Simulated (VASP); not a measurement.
# Ti (P6_3/mmc) in VASP: a series of runs

Runs on Ti. Level: PBEsol. Tasks: vibrations by perturbation theory.

Everything below comes from runs of VASP 6.6.1. Logs are shortened: lines on timing, memory, paths and dates and some standing lists are left out, and cuts for length are marked.

## Step 1: The cell of the first run

The structure is hexagonal, space group P6_3/mmc (No. 194). The conventional cell has a = 2.849 Å, b = 2.849 Å, c = 4.524 Å, α = 90.00°, β = 90.00°, γ = 120.00°. Within 3.7 Å of Ti (site symmetry -6m2) lie 12 Ti at 2.80 to 2.85 Å.

## Step 2: Vibrations by perturbation theory, PBEsol

The input, INCAR:

```
SYSTEM = Ti
  ALGO = Normal
  EDIFF = 1E-8
  ENCUT = 520
  GGA = PS
  IBRION = 8
  ISIF = 2
  ISMEAR = -1
  LASPH = .True.
  LCHARG = .True.
  LREAL = .False.
  LWAVE = .False.
  NELM = 80
  NSW = 1
  PREC = Accurate
  SIGMA = 0.15
```

The input, KPOINTS:

```
k-points
0
Gamma
  18 18 10
  0 0 0
```

The input, POSCAR:

```
Ti
1.0
    2.8485852831      0.0000000000      0.0000000000
   -1.4242926415      2.4669472200      0.0000000000
    0.0000000000      0.0000000000      4.5241285600
Ti
2
Direct
    0.3333333333      0.6666666667      0.2500000000
    0.6666666667      0.3333333333      0.7500000000
```

Potentials or basis: VASP PAW PBE potentials, release 64 (Ti_sv).

Started as:

```
> cat potpaw_PBE.64/Ti_sv/POTCAR > POTCAR
> mpirun -np 1 vasp_std > vasp.out
```

OUTCAR:

```text
SYSTEM = Ti
   EDIFF = 1E-8
   ENCUT = 520
   GGA = PS
   IBRION = 8
   ISIF = 2
   ISMEAR = -1
   LASPH = .True.
   LREAL = .False.
   NELM = 80
   NSW = 1
   PREC = Accurate

 ion  position               nearest neighbor table
   1  0.333  0.667  0.250-   2 2.80   2 2.80   2 2.80   2 2.80   2 2.80   2 2.80
   2  0.667  0.333  0.750-   1 2.80   1 2.80   1 2.80   1 2.80   1 2.80   1 2.80

  LATTYP: Found a hexagonal cell.
 ALAT       =     2.8485852831
 C/A-ratio  =     1.5882019004

  Lattice vectors:

 A1 = (   2.8485852831,   0.0000000000,   0.0000000000)
 A2 = (  -1.4242926415,   2.4669472200,   0.0000000000)
 A3 = (   0.0000000000,   0.0000000000,   4.5241285600)

Analysis of symmetry for initial positions (statically):
=====================================================================
 Subroutine PRICEL returns:
 Original cell was already a primitive cell.

 Routine SETGRP: Setting up the symmetry group for a
 hexagonal supercell.

 Subroutine GETGRP returns: Found 24 space group operations
 (whereof 12 operations were pure point group operations)
 out of a pool of 24 trial point group operations.

The static configuration has the point symmetry D_3d.
 The point group associated with its full space group is D_6h.

Analysis of symmetry for dynamics (positions and initial velocities):
=====================================================================
 Subroutine PRICEL returns:
 Original cell was already a primitive cell.

 Routine SETGRP: Setting up the symmetry group for a
 hexagonal supercell.

 Subroutine GETGRP returns: Found 24 space group operations
 (whereof 12 operations were pure point group operations)
 out of a pool of 24 trial point group operations.

The dynamic configuration has the point symmetry D_3d.
 The point group associated with its full space group is D_6h.

 Subroutine INISYM returns: Found 24 space group operations
 (whereof 12 operations are pure point group operations),
 and found     1 'primitive' translations

----------------------------------------------------------------------------------------

                                     Primitive cell

  volume of cell :      31.7925

  direct lattice vectors                    reciprocal lattice vectors
     2.848585283  0.000000000  0.000000000     0.351051452  0.202679650  0.000000000
    -1.424292641  2.466947220  0.000000000     0.000000000  0.405359301  0.000000000
     0.000000000  0.000000000  4.524128560     0.000000000  0.000000000  0.221037043

  length of vectors
     2.848585283  2.848585283  4.524128560     0.405359301  0.405359301  0.221037043

  position of ions in fractional coordinates (direct lattice)
     0.333333333  0.666666667  0.250000000
     0.666666667  0.333333333  0.750000000

  ion indices of the primitive-cell ions
   primitive index   ion index
                 1           1
                 2           2

----------------------------------------------------------------------------------------

 KPOINTS: k-points

Automatic generation of k-mesh.
 Grid dimensions read from file:
 generate k-points for:   18   18   10

 Generating k-lattice:

  Cartesian coordinates                     Fractional coordinates (reciprocal lattice)
     0.019502858  0.011259981  0.000000000     0.055555556  0.000000000  0.000000000
     0.000000000  0.022519961  0.000000000     0.000000000  0.055555556  0.000000000
     0.000000000  0.000000000  0.022103704     0.000000000  0.000000000  0.100000000

  Length of vectors
     0.022519961  0.022519961  0.022103704

  Shift w.r.t. Gamma in fractional coordinates (k-lattice)
     0.000000000  0.000000000  0.000000000

 Subroutine IBZKPT returns following result:
 ===========================================

 Found    222 irreducible k-points:

 Following reciprocal coordinates:
            Coordinates               Weight
  0.000000  0.000000  0.000000      1.000000
  0.055556  0.000000  0.000000      6.000000
  0.111111  0.000000  0.000000      6.000000
  0.166667  0.000000  0.000000      6.000000
  0.222222 -0.000000  0.000000      6.000000
  0.277778  0.000000  0.000000      6.000000
[... 16 lines left out ...]
  0.333333  0.111111  0.000000     12.000000
  0.388889  0.111111  0.000000     12.000000
 [... further k-points ...]
   k-points           NKPTS =    222   k-points in BZ     NKDIM =    222   number of bands    NBANDS=     16
   number of dos      NEDOS =    301   number of ions     NIONS =      2
   total plane-waves  NPLWV =  20736
   dimension x,y,z NGX =    24 NGY =   24 NGZ =   36
   dimension x,y,z NGXF=    48 NGYF=   48 NGZF=   72
   ions per type =               2
   NGX,Y,Z   is equivalent  to a cutoff of  14.01, 14.01, 13.23 a.u.
   NGXF,Y,Z  is equivalent  to a cutoff of  28.01, 28.01, 26.46 a.u.
 SYSTEM =  Ti
   PREC   = accura    normal or accurate (medium, high low for compatibility)
   ISTART =      0    job   : 0-new  1-cont  2-samecut
   ICHARG =      2    charge: 1-file 2-atom 10-const
   ISPIN  =      1    spin polarized calculation?
   LNONCOLLINEAR =      F non collinear calculations
   LSORBIT =      F    spin-orbit coupling
   LASPH  =      T    aspherical Exc in radial PAW
   ENCUT  =  520.0 eV  38.22 Ry    6.18 a.u.   5.30  5.30  8.41*2*pi/ulx,y,z
   NELM   =     80;   NELMIN=  2; NELMDL= -5     # of ELM steps
   EDIFF  = 0.1E-07   stopping-criterion for ELM
   LREAL  =      F    real-space projection
   EDIFFG = 0.1E-06   stopping-criterion for IOM
   NSW    =      1    number of steps for IOM
   IBRION =      8    ionic relax: 0-MD 1-quasi-New 2-CG
   NFREE  =      0    steps in history (QN), initial steepest desc. (CG)
   ISIF   =      2    stress and relaxation
   ISYM   =      2    0-nonsym 1-usesym 2-fastsym
   POTIM  = 0.5000    time-step for ionic-motion
   TEBEG  =    0.0;   TEEND  =   0.0 temperature during run
   PSTRESS=    0.0 pullay stress
   NELECT =      24.0000    total number of electrons
   NUPDOWN=      -1.0000    fix difference up-down
   EMIN   =  10.00;   EMAX   =-10.00  energy-range for DOS
   EFERMI =   0.00;   METHOD = LEGACY
   ISMEAR =    -1;   SIGMA  =   0.15  broadening in eV -4-tet -1-fermi 0-gaus
   EFERMI_NEDOS =   21; number of points for ismear=-14 and -15
   IALGO  =     38    algorithm
   IMIX   =      4    mixing-type and parameters
     AMIX     =   0.40;   BMIX     =  1.00
     AMIX_MAG =   1.60;   BMIX_MAG =  1.00
  volume/ion in A,a.u.               =      15.90       107.27
  Fermi-wavevector in a.u.,A,eV,Ry     =   1.490632  2.816887 30.231943  2.221985
  Thomas-Fermi vector in A             =   2.603390
   LORBIT       =      0    0 simple, 1 ext, 2 COOP (PROOUT), +10 PAW based schemes
   GGA     = PS    functional components
   LHFCALC =     F    Hartree Fock is set to
   AEXX    =    0.0000 exact exchange contribution
   IVDW    =     0    specifies the selected vdW correction
   LEPSILON=     F    determine dielectric tensor
   LRPA    =     F    only Hartree local field effects (RPA)
 non-spin polarized calculation
  energy-cutoff  :      520.00
  volume of cell :       31.79
 maximum number of plane-waves:       872
 NGX is ok and might be reduce to    24

--------------------------------------- Ionic step        1  -------------------------------------------

 number of electron      24.0000005 magnetization

 Free energy of the ion-electron system (eV)
  ---------------------------------------------------
  ext. energy  EPLUGINS =         0.00000000
  ---------------------------------------------------
  free energy    TOTEN  =       -16.72857513 eV

  energy without entropy =      -16.55639125  energy(sigma->0) =      -16.64248319

 E-fermi :   9.1294     XC(G=0): -12.0644

 val. band max:        9.1271791053   @ k =   0.3333   0.2778   0.4000
 cond. band min:       9.1315440920   @ k =   0.1667   0.0000   0.1000
 fundamental gap:      0.0043649867
 Fermi energy:         9.1294134580

 k-point     1 :       0.0000    0.0000    0.0000
  band No.  band energies     occupation
      1     -47.2949      2.00000
      2     -47.0977      2.00000
      3     -24.0861      2.00000
      4     -23.2519      2.00000
      5     -23.2519      2.00000
      6     -23.1363      2.00000
[... 433 lines left out ...]
      3     -23.8603      2.00000
      4     -23.7008      2.00000
      5     -23.6734      2.00000
      6     -23.4774      2.00000
[... 8 lines left out ...]
     15      10.4689      0.00026
     16      12.6642      0.00000

 [... further k-points ...]

------------------------ aborting loop because EDIFF is reached ----------------------------------------

  FORCE on cell =-STRESS in cart. coord.  units (eV):
  Direction    XX          YY          ZZ          XY          YZ          ZX
  --------------------------------------------------------------------------------------
  -------------------------------------------------------------------------------------
  Total        1.3088973      1.3088973      1.3115029      0.0000000      0.0000000      0.0000000
  in kB       65.9617453     65.9617453     66.0930546      0.0000000      0.0000000      0.0000000
  external PRESSURE =      66.0055150 kB  Pullay stress =       0.0000000 kB

 VOLUME and BASIS-vectors are now :
 -----------------------------------------------------------------------------
  energy-cutoff  :      520.00
  volume of cell :       31.79
      direct lattice vectors                 reciprocal lattice vectors
     2.848585283  0.000000000  0.000000000     0.351051452  0.202679650  0.000000000
    -1.424292641  2.466947220  0.000000000     0.000000000  0.405359301  0.000000000
     0.000000000  0.000000000  4.524128560     0.000000000  0.000000000  0.221037043

 POSITION                                       TOTAL-FORCE (eV/Angst)
 -----------------------------------------------------------------------------------
     -0.00000      1.64463      1.13103        -0.000000      0.000000      0.000000
      1.42429      0.82232      3.39310         0.000000     -0.000000      0.000000
 -----------------------------------------------------------------------------------
    total drift:                               -0.000000      0.000000     -0.000000

  FREE ENERGIE OF THE ION-ELECTRON SYSTEM (eV)
  ---------------------------------------------------
  free  energy   TOTEN  =       -16.7285751326 eV

  energy  without entropy=      -16.5563912482  energy(sigma->0) =      -16.64248319

[... ionic steps 2 to 3 ...]

--------------------------------------- Ionic step        4  -------------------------------------------

------------------------ aborting loop because EDIFF is reached ----------------------------------------

[... ionic steps 5 to 5 ...]

--------------------------------------- Ionic step        6  -------------------------------------------

 Free energy of the ion-electron system (eV)
  ---------------------------------------------------
  ---------------------------------------------------
  free energy    TOTEN  =        -0.63083362 eV

  energy without entropy =       -0.63083361

------------------------ aborting loop because EDIFF is reached ----------------------------------------

 INTERNAL STRAIN TENSOR  FOR ION    1  DIRECTION 3   (eV/Angst):
 -----------------------------------------------------------------------------
    -0.01812 -0.00000  0.00000
    -0.00000 -0.01812  0.00000
     0.00000 -0.00000  0.03790

 INTERNAL STRAIN TENSOR FOR ION    2 for displacements in x,y,z  (eV/Angst):
          X           Y           Z          XY          YZ          ZX
  --------------------------------------------------------------------------------
  x     0.00000    -0.00000    -0.00000     2.48534     0.00000     0.00000
  y     2.48534    -2.48534    -0.00000    -0.00000     0.00000     0.00000
  z    -0.00000    -0.00000     0.00000     0.00000     0.00000     0.00000

 SECOND DERIVATIVES (NOT SYMMETRIZED)
 ------------------------------------
               1X          1Y          1Z          2X          2Y          2Z
  1X    -0.988169   -0.000000    0.000000    0.988169    0.000000    0.000000
  1Y    -0.000000   -0.988169    0.000000    0.000000    0.988169    0.000000
  1Z     0.000000    0.000000   -5.039992    0.000000    0.000000    5.039992
  2X     0.988169    0.000000    0.000000   -0.988169   -0.000000    0.000000
  2Y     0.000000    0.988169    0.000000   -0.000000   -0.988169    0.000000
  2Z     0.000000    0.000000    5.039992    0.000000    0.000000   -5.039992

 Eigenvectors and eigenvalues of the dynamical matrix
 ----------------------------------------------------

   1 f  =    7.173045 THz    45.069573 2PiTHz  239.267035 cm-1    29.665318 meV
             X         Y         Z           dx          dy          dz
     -0.000000  1.644631  1.131032     0.000000    0.000000    0.707107
      1.424293  0.822316  3.393096     0.000000    0.000000   -0.707107
[... 16 lines left out ...]
   5 f  =    0.000000 THz     0.000000 2PiTHz    0.000001 cm-1     0.000000 meV
             X         Y         Z           dx          dy          dz
     -0.000000  1.644631  1.131032    -0.097684   -0.584952    0.385083
      1.424293  0.822316  3.393096    -0.097684   -0.584952    0.385083

   6 f/i=    0.000000 THz     0.000000 2PiTHz    0.000001 cm-1     0.000000 meV
             X         Y         Z           dx          dy          dz
     -0.000000  1.644631  1.131032     0.700275   -0.086332    0.046498
      1.424293  0.822316  3.393096     0.700275   -0.086332    0.046498

--------------------------------------------------------------------------------------------------------

 ELASTIC MODULI CONTR FROM IONIC RELAXATION (kBar)
 Direction    XX          YY          ZZ          XY          YZ          ZX
 --------------------------------------------------------------------------------
 XX        -315.0126    315.0126      0.0000     -0.0000      0.0000      0.0000
 YY         315.0126   -315.0126     -0.0000     -0.0000     -0.0000      0.0000
 ZZ           0.0000     -0.0000     -0.0000      0.0000     -0.0000      0.0000
 XY          -0.0000     -0.0000      0.0000   -315.0126      0.0000      0.0000
 YZ           0.0000     -0.0000     -0.0000      0.0000     -0.0000      0.0000
 ZX           0.0000      0.0000      0.0000      0.0000      0.0000      0.0000
 --------------------------------------------------------------------------------
```

It took 15 min on 1 thread of Intel Xeon Platinum 8559C (Emerald Rapids), shared host; peak memory 0.96 GiB.

Results:

| Quantity | Value |
| --- | --- |
| Highest phonon frequency at Γ | 239 cm⁻¹ |

Phonon frequencies in cm⁻¹ (negative: imaginary):
| q point | frequencies |
| --- | --- |
| (0.000, 0.000, 0.000) | 0 0 0 106 106 239 |

Caveat: the cell stands under pressure or tension, which shifts response properties; the PAW data sets were made with another functional, which shifts forces and pressure a little.

(Part 1 of 2 ends here.)
